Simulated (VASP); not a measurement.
Here is a VASP 6.6.1 calculation.

The input INCAR:

```
SYSTEM = Ru
PREC = Accurate ; ENCUT = 500
EDIFF = 1E-8 ; ISMEAR = -1
SIGMA = 0.1 ; LREAL = .False.
LASPH = .True. ; NELM = 120
ALGO = Normal ; ISIF = 3
LWAVE = .False. ; LCHARG = .False.
NBANDS = 21 ; IBRION = 6
NFREE = 2 ; POTIM = 0.015
NSW = 1 ; GGA_COMPAT = .False.
```

KPOINTS

```
regular mesh
0
Gamma
  20 20 12
  0 0 0
```

The input POSCAR:

```
Ru
1.0
    2.6413352827      0.0000000000      0.0000000000
   -1.3206676414      2.2874634547      0.0000000000
    0.0000000000      0.0000000000      4.1746015942
Ru
2
Direct
    0.3333333333      0.6666666667      0.2500000000
    0.6666666667      0.3333333333      0.7500000000
```

Potentials or basis: VASP PAW LDA potentials, release 64 (Ru_pv).

Run with:

```sh
$ cat potpaw_LDA.64/Ru_pv/POTCAR > POTCAR
$ mpirun -np 1 vasp_std > vasp.out
```

**Question.** Estimate the Voigt bulk modulus.

**Answer.** 443 GPa.

**Question.** Predict the highest phonon frequency at Γ.

**Answer.** 303 cm⁻¹.

Phonon frequencies in cm⁻¹ (negative: imaginary):
```
              q point        frequencies
(0.000, 0.000, 0.000)  0 0 0 219 219 303
```

Pressure term: the cell is under a pressure of 16.2 GPa, the mean of the first three numbers on the first "in kB" line of OUTCAR. With IBRION = 6, VASP's tables follow a convention in which the nine constants of the upper-left block (C11, C12, …, C33) lack the cell's pressure, while stability, moduli and sound speeds follow from the slopes of stress against strain, which include it. So 16.2 GPa was added to those nine, and the others, such as C44, are unchanged. That makes C11 776 GPa in place of 760, and the Voigt bulk modulus 443 GPa in place of 427.

Caveat: the cell is under stress, which shifts elastic constants.

Time and hardware: the LDA elastic-constant run behind this (2 atoms in its input) needed 89 min of wall time on one MPI rank of virtual AMD Turin. The host was shared with other jobs, which can slow a run.
